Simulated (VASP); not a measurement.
# AgB2 (P6/mmm) in VASP: further runs, part 2 of 2

VASP 6.6.1. Earlier steps stand in the parts before.

## 4. Relaxation of cell and atoms, PBEsol, target pressure 2 GPa, at which the enthalpy is minimised

This run uses another cell than the first one, of 8.42 Å³/atom.

The input, INCAR:

```
ALGO     = Normal         # electronic algorithm
EDIFF    = 1E-7           # SCF threshold, eV
EDIFFG   = -0.01          # ionic threshold
ENCUT    = 600            # plane-wave cutoff, eV
GGA      = PS             # functional
IBRION   = 2              # ionic algorithm
ISIF     = 3              # what is computed and relaxed
ISMEAR   = -1             # smearing method
LASPH    = T              # aspherical terms in the spheres
LCHARG   = F              # write CHGCAR
LREAL    = F              # projectors in reciprocal space
LWAVE    = F              # write WAVECAR
NELM     = 80             # most SCF steps
NSW      = 60             # ionic steps
PREC     = Accurate       # precision mode
PSTRESS  = 20.0         
SIGMA    = 0.05           # smearing width, eV
```

The input, KPOINTS:

```
k-points
0
Gamma
  10 10 8
```

The input, POSCAR:

```
AgB2
1.0
    3.0000000000      0.0000000000      0.0000000000
   -1.5000000000      2.5980762114      0.0000000000
    0.0000000000      0.0000000000      3.2400000000
Ag B
1 2
Direct
    0.0000000000      0.0000000000      0.0000000000
    0.6666666667      0.3333333333      0.5000000000
    0.3333333333      0.6666666667      0.5000000000
```

Potentials or basis: VASP PAW PBE potentials, release 64 (Ag, B).

Started as:

```sh
> cat potpaw_PBE.64/Ag/POTCAR potpaw_PBE.64/B/POTCAR > POTCAR
> mpirun -np 1 vasp_std > vasp.out
```

OUTCAR:

```text
EDIFF = 1E-7
   EDIFFG = -0.01
   ENCUT = 600
   GGA = PS
   IBRION = 2
   ISIF = 3
   ISMEAR = -1
   LASPH = T
   LREAL = F
   NELM = 80
   NSW = 60
   PREC = Accurate
   PSTRESS = 20.0

 ion  position               nearest neighbor table
   1  0.000  0.000  0.000-   2 2.37   3 2.37   2 2.37   3 2.37   2 2.37   2 2.37   3 2.37   3 2.37
                             2 2.37   2 2.37   3 2.37   3 2.37
   2  0.667  0.333  0.500-   3 1.73   3 1.73   3 1.73   1 2.37   1 2.37   1 2.37   1 2.37   1 2.37
                             1 2.37
   3  0.333  0.667  0.500-   2 1.73   2 1.73   2 1.73   1 2.37   1 2.37   1 2.37   1 2.37   1 2.37
                             1 2.37

  LATTYP: Found a hexagonal cell.
 ALAT       =     3.0000000000
 C/A-ratio  =     1.0800000000

  Lattice vectors:

 A1 = (   3.0000000000,   0.0000000000,   0.0000000000)
 A2 = (  -1.5000000000,   2.5980762114,   0.0000000000)
 A3 = (   0.0000000000,   0.0000000000,   3.2400000000)

Analysis of symmetry for initial positions (statically):
[... 192 lines left out ...]
      6       5.5595      2.00000
      7       7.3635      2.00000
      8      11.7412      0.00000
      9      11.7412      0.00000
     10      16.2006      0.00000
     11      16.2006      0.00000
     12      16.3114      0.00000
[... 656 lines left out ...]
--------------------------------------- Ionic step        9  -------------------------------------------

 number of electron      17.0000000 magnetization

 Free energy of the ion-electron system (eV)
  ---------------------------------------------------
  ext. energy  EPLUGINS =         0.00000000
  ---------------------------------------------------
  free energy    TOTEN  =       -15.82635385 eV

  energy without entropy =      -15.81876973  energy(sigma->0) =      -15.82256179

 E-fermi :   7.5470     XC(G=0): -12.3907

 val. band max:        7.5345695027   @ k =   0.1000   0.1000   0.0000
 cond. band min:       7.5624535082   @ k =   0.2000  -0.0000   0.1250
 fundamental gap:      0.0278840054
 Fermi energy:         7.5469833896

 k-point     1 :       0.0000    0.0000    0.0000
  band No.  band energies     occupation
      1      -4.8974      2.00000
      2       1.6477      2.00000
      3       2.5843      2.00000
      4       2.5843      2.00000
      5       3.5936      2.00000
      6       3.5936      2.00000
      7       3.6432      2.00000
      8       8.8591      0.00000
      9       8.8591      0.00000
     10       9.2915      0.00000
     11      14.9854      0.00000
     12      14.9854      0.00000
[... 379 lines left out ...]
  energy  without entropy=      -15.8187697286  energy(sigma->0) =      -15.82256179

  enthalpy is  TOTEN    =       -15.4445577907 eV   P V=        0.3817960613

 reached required accuracy - stopping structural energy minimisation
```

OSZICAR:

```text
N       E                     dE             d eps       ncg     rms          rms(c)
DAV:   1     0.829171375682E+02    0.82917E+02   -0.91236E+03  1696   0.148E+03
[... 92 lines left out ...]
DAV:   1    -0.158452673090E+02   -0.16628E-01   -0.30364E-01  1724   0.759E+00    0.890E-01
DAV:   2    -0.158279852082E+02    0.17282E-01   -0.65330E-02  1852   0.465E+00    0.547E-01
DAV:   3    -0.158267647827E+02    0.12204E-02   -0.21554E-03  1820   0.797E-01    0.264E-01
DAV:   4    -0.158263820829E+02    0.38270E-03   -0.12230E-03  1856   0.289E-01    0.380E-02
DAV:   5    -0.158263558523E+02    0.26231E-04   -0.59455E-05  1808   0.117E-01    0.392E-02
DAV:   6    -0.158263541622E+02    0.16900E-05   -0.24725E-05  1868   0.509E-02    0.661E-03
DAV:   7    -0.158263537899E+02    0.37237E-06   -0.20682E-06  1932   0.255E-02    0.326E-03
DAV:   8    -0.158263538520E+02   -0.62135E-07   -0.31682E-07  1620   0.773E-03
   9 F= -.15444558E+02 E0= -.15440766E+02  d E =-.398526E-02
```

CONTCAR:

```text
AgB2
   1.00000000000000
     2.9943216260301986    0.0000000000000000    0.0000000000000000
    -1.4971608130150993    2.5931585952907543   -0.0000000000000000
     0.0000000000000000   -0.0000000000000000    3.9389866141779732
  Ag              B
     1     2
Direct
     0.0000000000000000    0.0000000000000000    0.0000000000000000
     0.6666666667000030    0.3333333332999970    0.5000000000000000
     0.3333333332999970    0.6666666667000030    0.5000000000000000

  0.00000000E+00  0.00000000E+00  0.00000000E+00
  0.00000000E+00  0.00000000E+00  0.00000000E+00
  0.00000000E+00  0.00000000E+00  0.00000000E+00
```

Run time: 1.7 min. Hardware: 1 thread of Intel Xeon 8481C, shared host; peak memory 0.17 GiB.

What came out:

```
Free energy                                                : -15.8264 eV
Relaxed volume                                             : 10.20 Å³/atom
Relaxed cell                                               : a = 2.994 Å, b = 2.994 Å, c = 3.939 Å, α = 90.00°, β = 90.00°, γ = 120.00°
Space group after relaxing (to 0.1 Å)                      : P6/mmm (No. 191)
Energy change on relaxing (the run minimises the enthalpy) : -336.0 meV/atom
Ionic steps                                                : 9
Pressure after relaxing                                    : 2.0 GPa
Band gap on the k mesh                                     : zero (an odd number of electrons rules out a gap without spin polarisation)
```

The path:
```tsv
step	energy change (eV)	largest force (eV/Å)	pressure (GPa)	volume (Å³)
1	0.0000	0.0000	46.88	25.25
2	-0.5211	0.0000	-18.96	34.83
3	-0.7459	0.0000	-1.71	30.44
4	-0.9294	0.0000	0.65	30.33
5	-0.9495	0.0000	8.73	29.88
6	-0.9979	0.0000	4.18	30.13
7	-0.9981	0.0000	4.66	30.11
8	-1.0103	0.0000	0.37	30.90
9	-1.0080	0.0000	2.02	30.59
```

Final structure:
```
CELL_PARAMETERS angstrom
2.99432 0.00000 0.00000
-1.49716 2.59316 0.00000
0.00000 0.00000 3.93899
ATOMIC_POSITIONS crystal
Ag 0.00000 0.00000 0.00000
B 0.66667 0.33333 0.50000
B 0.33333 0.66667 0.50000
```

Caveat: the cell is relaxed towards a set pressure, so the run minimises the enthalpy, not the energy; the volume moved by over 15 % at a fixed basis, so the end points are rough; the PAW data sets were made with another functional, which shifts forces and pressure a little; an odd number of electrons without spin polarisation forces a metal; a magnetic or distorted state may lie lower. Zero-point motion and thermal expansion aren't in these numbers.

## 5. The runs side by side

```csv
task,cell,cutoff (eV),gap on the mesh (eV),pressure (GPa)
single point,"a = 2.982, b = 2.982, c = 3.904 Å, angles 90.0, 90.0, 120.0°, 3 atoms",520,none,5.0
single point,"a = 2.994, b = 2.994, c = 3.941 Å, angles 90.0, 90.0, 120.0°, 3 atoms",520,none,2.0
relaxation of cell and atoms,"relaxed to 2 GPa from a = 3.000, b = 3.000, c = 3.240 Å, angles 90.0, 90.0, 120.0°, 3 atoms",600,none,2.0
```

Alike in all rows: level PBEsol; potentials or basis VASP PAW PBE potentials, release 64 (Ag, B); no spin polarisation; k mesh 10 × 10 × 8; smearing fermi-dirac 0.05 eV.

Caveats: the PAW data sets were made with another functional, which shifts forces and pressure a little; an odd number of electrons without spin polarisation forces a metal; a magnetic or distorted state may lie lower; the cell stands under pressure (at least some runs); the cell is relaxed towards a set pressure, so the run minimises the enthalpy, not the energy (at least some runs); the volume moved by over 15 % at a fixed basis, so the end points are rough (at least some runs).

Total energies depend on the potentials used, so only differences within one code and one set of settings carry meaning.

The gap in the log of VASP goes by the Fermi energy; the results here count the filled bands.